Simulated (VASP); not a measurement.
# AsAu in VASP: notebook, part 2 of 3

VASP 6.6.1.

## Step 4: Single point, PBEsol (volume scaled by 1.040)

Contents of INCAR:

```
SYSTEM = AsAu
PREC     = Accurate       ! precision mode
ENCUT    = 520            ! plane-wave cutoff, eV
EDIFF    = 1E-6           ! SCF threshold, eV
ISMEAR   = 0              ! smearing method
SIGMA    = 0.05           ! smearing width, eV
LREAL    = .FALSE.        ! projectors in reciprocal space
LASPH    = .TRUE.         ! aspherical terms in the spheres
NELM     = 80             ! most SCF steps
ALGO     = Normal         ! electronic algorithm
ISIF     = 2              ! what is computed and relaxed
LWAVE    = .FALSE.        ! write WAVECAR
LCHARG   = .FALSE.        ! write CHGCAR
GGA      = PS             ! functional
NBANDS   = 15             ! bands
```

Contents of KPOINTS:

```
Automatic mesh
0
G
  10 10 10
  0 0 0
```

Contents of POSCAR:

```
AsAu
1.0
    0.0000000000      2.9061886397      2.9061886397
    2.9061886397      0.0000000000      2.9061886397
    2.9061886397      2.9061886397      0.0000000000
Au As
1 1
Direct
    0.0000000000      0.0000000000      0.0000000000
    0.2500000000      0.2500000000      0.2500000000
```

Potentials or basis: VASP PAW PBE potentials, release 64 (Au, As).

Run with:

```bash
> cat potpaw_PBE.64/Au/POTCAR potpaw_PBE.64/As/POTCAR > POTCAR
> mpirun -np 1 vasp_std > vasp.out
```

OUTCAR:

```text
SYSTEM = AsAu
   PREC = Accurate
   ENCUT = 520
   EDIFF = 1E-6
   ISMEAR = 0
   LREAL = .FALSE.
   LASPH = .TRUE.
   NELM = 80
   ISIF = 2
   GGA = PS

 ion  position               nearest neighbor table
   1  0.000  0.000  0.000-   2 2.52   2 2.52   2 2.52   2 2.52
   2  0.250  0.250  0.250-   1 2.52   1 2.52   1 2.52   1 2.52

  LATTYP: Found a face centered cubic cell.
 ALAT       =     5.8123772794

  Lattice vectors:

 A1 = (   0.0000000000,   2.9061886397,   2.9061886397)
 A2 = (   2.9061886397,   0.0000000000,   2.9061886397)
 A3 = (   2.9061886397,   2.9061886397,   0.0000000000)

Analysis of symmetry for initial positions (statically):
=====================================================================
 Subroutine PRICEL returns:
 Original cell was already a primitive cell.

 Routine SETGRP: Setting up the symmetry group for a
 face centered cubic supercell.

 Subroutine GETGRP returns: Found 24 space group operations
 (whereof 24 operations were pure point group operations)
 out of a pool of 48 trial point group operations.

The static configuration has the point symmetry T_d .

Analysis of symmetry for dynamics (positions and initial velocities):
=====================================================================
 Subroutine PRICEL returns:
 Original cell was already a primitive cell.

 Routine SETGRP: Setting up the symmetry group for a
 face centered cubic supercell.

 Subroutine GETGRP returns: Found 24 space group operations
 (whereof 24 operations were pure point group operations)
 out of a pool of 48 trial point group operations.

The dynamic configuration has the point symmetry T_d .

 Subroutine INISYM returns: Found 24 space group operations
 (whereof 24 operations are pure point group operations),
 and found     1 'primitive' translations

----------------------------------------------------------------------------------------

                                     Primitive cell

  volume of cell :      49.0909

  direct lattice vectors                    reciprocal lattice vectors
     0.000000000  2.906188640  2.906188640    -0.172046643  0.172046643  0.172046643
     2.906188640  0.000000000  2.906188640     0.172046643 -0.172046643  0.172046643
     2.906188640  2.906188640  0.000000000     0.172046643  0.172046643 -0.172046643

  length of vectors
     4.109971389  4.109971389  4.109971389     0.297993527  0.297993527  0.297993527

  position of ions in fractional coordinates (direct lattice)
     0.000000000  0.000000000  0.000000000
     0.250000000  0.250000000  0.250000000

  ion indices of the primitive-cell ions
   primitive index   ion index
                 1           1
                 2           2

----------------------------------------------------------------------------------------

 KPOINTS: Automatic mesh

Automatic generation of k-mesh.
 Grid dimensions read from file:
 generate k-points for:   10   10   10

 Generating k-lattice:

  Cartesian coordinates                     Fractional coordinates (reciprocal lattice)
    -0.017204664  0.017204664  0.017204664     0.100000000  0.000000000  0.000000000
     0.017204664 -0.017204664  0.017204664     0.000000000  0.100000000  0.000000000
     0.017204664  0.017204664 -0.017204664     0.000000000  0.000000000  0.100000000

  Length of vectors
     0.029799353  0.029799353  0.029799353

  Shift w.r.t. Gamma in fractional coordinates (k-lattice)
     0.000000000  0.000000000  0.000000000

[... 36 lines left out ...]
   dimension x,y,z NGXF=    64 NGYF=   64 NGZF=   64
   ions per type =               1   1
   NGX,Y,Z   is equivalent  to a cutoff of  12.94, 12.94, 12.94 a.u.
   NGXF,Y,Z  is equivalent  to a cutoff of  25.89, 25.89, 25.89 a.u.
 SYSTEM =  AsAu
   PREC   = accura    normal or accurate (medium, high low for compatibility)
   ISTART =      0    job   : 0-new  1-cont  2-samecut
   ICHARG =      2    charge: 1-file 2-atom 10-const
   ISPIN  =      1    spin polarized calculation?
   LNONCOLLINEAR =      F non collinear calculations
   LSORBIT =      F    spin-orbit coupling
   LASPH  =      T    aspherical Exc in radial PAW
   ENCUT  =  520.0 eV  38.22 Ry    6.18 a.u.   7.64  7.64  7.64*2*pi/ulx,y,z
   NELM   =     80;   NELMIN=  2; NELMDL= -5     # of ELM steps
   EDIFF  = 0.1E-05   stopping-criterion for ELM
   LREAL  =      F    real-space projection
   EDIFFG = 0.1E-04   stopping-criterion for IOM
   NSW    =      0    number of steps for IOM
   IBRION =     -1    ionic relax: 0-MD 1-quasi-New 2-CG
   NFREE  =      0    steps in history (QN), initial steepest desc. (CG)
   ISIF   =      2    stress and relaxation
   ISYM   =      2    0-nonsym 1-usesym 2-fastsym
   POTIM  = 0.5000    time-step for ionic-motion
   TEBEG  =    0.0;   TEEND  =   0.0 temperature during run
   PSTRESS=    0.0 pullay stress
   NELECT =      16.0000    total number of electrons
   NUPDOWN=      -1.0000    fix difference up-down
   EMIN   =  10.00;   EMAX   =-10.00  energy-range for DOS
   EFERMI =   0.00;   METHOD = LEGACY
   ISMEAR =     0;   SIGMA  =   0.05  broadening in eV -4-tet -1-fermi 0-gaus
   EFERMI_NEDOS =   21; number of points for ismear=-14 and -15
   IALGO  =     38    algorithm
   IMIX   =      4    mixing-type and parameters
     AMIX     =   0.40;   BMIX     =  1.00
     AMIX_MAG =   1.60;   BMIX_MAG =  1.00
  volume/ion in A,a.u.               =      24.55       165.64
  Fermi-wavevector in a.u.,A,eV,Ry     =   1.126629  2.129021 17.269786  1.269293
  Thomas-Fermi vector in A             =   2.263312
   LORBIT       =      0    0 simple, 1 ext, 2 COOP (PROOUT), +10 PAW based schemes
   GGA     = PS    functional components
   LHFCALC =     F    Hartree Fock is set to
   AEXX    =    0.0000 exact exchange contribution
   IVDW    =     0    specifies the selected vdW correction
   LEPSILON=     F    determine dielectric tensor
   LRPA    =     F    only Hartree local field effects (RPA)
 non-spin polarized calculation
 Gauss-broadening in eV      SIGMA  =   0.05
  energy-cutoff  :      520.00
  volume of cell :       49.09
 maximum number of plane-waves:      1363
   NGX = 15   NGY = 15   NGZ = 15

 number of electron      16.0000000 magnetization

 Free energy of the ion-electron system (eV)
  ---------------------------------------------------
  ext. energy  EPLUGINS =         0.00000000
  ---------------------------------------------------
  free energy    TOTEN  =        -8.44742709 eV

  energy without entropy =       -8.44494233  energy(sigma->0) =       -8.44618471

 E-fermi :   4.1235     XC(G=0):  -9.9436

 val. band max:        4.1206158752   @ k =   0.4000   0.2000   0.0000
 cond. band min:       4.1442913967   @ k =   0.5000   0.3000   0.1000
 fundamental gap:      0.0236755215
 Fermi energy:         4.1234581580

 k-point     1 :       0.0000    0.0000    0.0000
  band No.  band energies     occupation
      1      -8.0009      2.00000
      2      -1.4779      2.00000
      3      -1.4779      2.00000
      4      -1.4779      2.00000
      5      -0.1297      2.00000
      6      -0.1297      2.00000
      7       5.7551      0.00000
      8       6.8483      0.00000
      9       6.8483      0.00000
     10       6.8483      0.00000
     11      10.5726      0.00000
     12      10.5726      0.00000
     13      10.5726      0.00000
     14      13.8359      0.00000
[... 401 lines left out ...]
      2      -1.8092      2.00000
      3      -0.8626      2.00000
      4      -0.8558      2.00000
      5      -0.2101      2.00000
      6       0.0442      2.00000
      7       1.9307      2.00000
      8       3.6190      2.00000
      9       3.8261      2.00000
     10       8.5350      0.00000
     11       9.2057      0.00000
     12      13.0103      0.00000
     13      14.1472      0.00000
     14      15.1622      0.00000
     15      17.0062      0.00000

 [... further k-points ...]

------------------------ aborting loop because EDIFF is reached ----------------------------------------

  FORCE on cell =-STRESS in cart. coord.  units (eV):
  Direction    XX          YY          ZZ          XY          YZ          ZX
  --------------------------------------------------------------------------------------
  -------------------------------------------------------------------------------------
  Total       -0.9197797     -0.9197797     -0.9197797      0.0000000      0.0000000      0.0000000
  in kB      -30.0187781    -30.0187781    -30.0187781      0.0000000      0.0000000      0.0000000
  external PRESSURE =     -30.0187781 kB  Pullay stress =       0.0000000 kB

 VOLUME and BASIS-vectors are now :
 -----------------------------------------------------------------------------
  energy-cutoff  :      520.00
  volume of cell :       49.09
      direct lattice vectors                 reciprocal lattice vectors
     0.000000000  2.906188640  2.906188640    -0.172046643  0.172046643  0.172046643
     2.906188640  0.000000000  2.906188640     0.172046643 -0.172046643  0.172046643
     2.906188640  2.906188640  0.000000000     0.172046643  0.172046643 -0.172046643

 POSITION                                       TOTAL-FORCE (eV/Angst)
 -----------------------------------------------------------------------------------
      0.00000      0.00000      0.00000        -0.000000      0.000000     -0.000000
      1.45309      1.45309      1.45309         0.000000     -0.000000      0.000000
 -----------------------------------------------------------------------------------
    total drift:                               -0.000000     -0.000000     -0.000000

  FREE ENERGIE OF THE ION-ELECTRON SYSTEM (eV)
  ---------------------------------------------------
  free  energy   TOTEN  =        -8.4474270918 eV

  energy  without entropy=       -8.4449423281  energy(sigma->0) =       -8.44618471
```

It took 32 s on 1 thread of Intel Xeon Platinum 8488C (Sapphire Rapids), shared host; peak memory 0.2 GiB.

What came out:

```yaml
Free_energy: -8.4474 eV
Pressure: -3.0 GPa
Band_gap_on_the_k_mesh: zero (band 8 reaches 6.85 eV, above the bottom of band 9 at 3.07 eV)
```

Levels at points of the mesh, in eV from the Fermi level:
```
           k point  band 4  band 5  band 6  band 7  band 8  band 9  band 10  band 11  band 12  band 13
(0.00, 0.00, 0.00)   -5.60   -4.25   -4.25    1.63    2.72    2.72     2.72     6.45     6.45     6.45
(0.50, 0.00, 0.00)   -5.08   -4.16   -4.16   -3.79    1.04    1.04     3.05     7.53     7.53     8.68
(0.50, 0.50, 0.00)   -4.69   -4.02   -3.85   -3.48   -1.05   -1.05     4.20     4.56    10.73    12.38
```

Caveat: the PAW data sets were made with another functional, which shifts forces and pressure a little; spin-orbit coupling is left out, which moves the levels of the heavy elements.

(Part 2 of 3 ends here.)
